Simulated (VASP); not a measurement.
The system is ZnAu.

```xyz
2
Lattice="3.1780 0.0000 0.0000 0.0000 3.1780 0.0000 0.0000 0.0000 3.1780" Properties=species:S:1:pos:R:3 pbc="T T T"
Au    0.0000    0.0000    0.0000
Zn    1.5890    1.5890    1.5890
```

* Program: VASP 6.6.1
* Task: relaxation of cell and atoms
* Functional: LDA
* Potentials or basis: VASP PAW LDA potentials, release 64 (Au, Zn)
* Cutoff: 600 eV
* k mesh: 10 × 10 × 10
* Occupations: fermi-dirac, width 0.1 eV
* Spin: no spin polarisation

At the start: pressure -9.7 GPa; volume 16.05 Å³/atom.

Q: Where does the relaxation end?

A: Over 4 steps the energy falls by 37.5 meV/atom and the volume is 14.89 Å³/atom (-7.2 %); space group Pm-3m (No. 221, to 0.1 Å) before and after.

Step by step:
```tsv
step	energy change (eV)	largest force (eV/Å)	pressure (GPa)	volume (Å³)
1	0.0000	0.0000	-9.68	32.10
2	0.0018	0.0000	13.24	27.80
3	-0.0750	0.0000	-0.12	29.83
4	-0.0750	0.0000	0.05	29.78
```

Final structure:
```
Au Zn
1.0
     3.09966    0.00000    0.00000
     0.00000    3.09966    0.00000
     0.00000    0.00000    3.09966
Au Zn
1 1
Direct
  0.00000 0.00000 0.00000
  0.50000 0.50000 0.50000
```

The LDA cell relaxation behind this (2 atoms in its input) needed 2.1 min on one MPI rank of Intel Xeon (Emerald Rapids). Launch command: `mpirun -np 1 vasp_std > vasp.out`. The host was shared with other jobs.
